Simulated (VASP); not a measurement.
TePt: relaxation of cell and atoms with PBEsol

Crystal: TePt.

```
Te Pt
1.0
     4.18333    0.00000    0.00000
    -2.09166    3.62287    0.00000
     0.00000    0.00000    5.49282
Te Pt
2 2
Cartesian
  0.0000 2.4152 1.3732
  2.0917 1.2076 4.1196
  0.0000 0.0000 0.0000
  0.0000 0.0000 2.7464
```

- Program: VASP 6.6.1
- Task: relaxation of cell and atoms
- Functional: PBEsol
- Potentials or basis: VASP PAW PBE potentials, release 64 (Te, Pt)
- Cutoff: 600 eV
- k mesh: 12 × 12 × 8
- Occupations: gaussian, width 0.1 eV
- Spin: no spin polarisation
- Target pressure: 4 GPa
- Dipole correction: no
- Further INCAR settings: ALGO = Normal; EDIFF = 1e-07; IBRION = 2; EDIFFG = -0.008; NSW = 70; ISIF = 3

```yaml
Relaxed_volume: 20.81 Å³/atom
Relaxed_cell: a = 4.181 Å, b = 4.181 Å, c = 5.499 Å, α = 90.00°, β = 90.00°, γ = 120.00°
Space_group_after_relaxing_to_0.1_Å: P6_3/mmc (No. 194)
Energy_change_on_relaxing_the_run_minimises_the_enthalpy: -0.1 meV/atom
Ionic_steps: 2
Pressure_after_relaxing: 4.0 GPa
Band_gap_on_the_k_mesh: zero (bands 16 and 17 overlap by 1.43 eV)
```

Step by step:
```csv
step,energy change (eV),largest force (eV/Å),pressure (GPa),volume (Å³)
1,0.0000,0.0000,4.01,83.25
2,-0.0003,0.0000,3.98,83.26
```

Final structure:
```
Te Pt
1.0
     4.18115    0.00000    0.00000
    -2.09057    3.62098    0.00000
     0.00000    0.00000    5.49918
Te Pt
2 2
Direct
  0.33333 0.66667 0.25000
  0.66667 0.33333 0.75000
  0.00000 0.00000 0.00000
  0.00000 0.00000 0.50000
```

Levels at points of the mesh, in eV from the Fermi level:
```csv
k point,band 12,band 13,band 14,band 15,band 16,band 17,band 18,band 19,band 20
"(0.00, 0.00, 0.00)",-1.99,-1.70,-1.70,0.24,0.65,1.57,1.79,2.30,2.30
"(0.50, 0.00, 0.00)",-3.00,-2.69,-2.17,-1.98,-1.58,1.44,2.64,3.41,3.65
"(0.00, 0.00, 0.50)",-3.54,-2.62,-2.62,1.02,1.02,1.02,1.02,4.12,4.12
"(0.50, 0.00, 0.50)",-3.10,-3.08,-3.08,-0.48,-0.48,0.48,0.48,2.62,2.62
```

Wall time 3.1 min on 1 thread of Intel(R) Xeon(R) Platinum 8488C (Sapphire Rapids), on a shared host, peak memory 0.37 GiB.

Caveat: the cell is relaxed towards a set pressure, so the run minimises the enthalpy, not the energy; the PAW data sets were made with another functional, which shifts forces and pressure a little; spin-orbit coupling is left out, which moves the levels of the heavy elements.
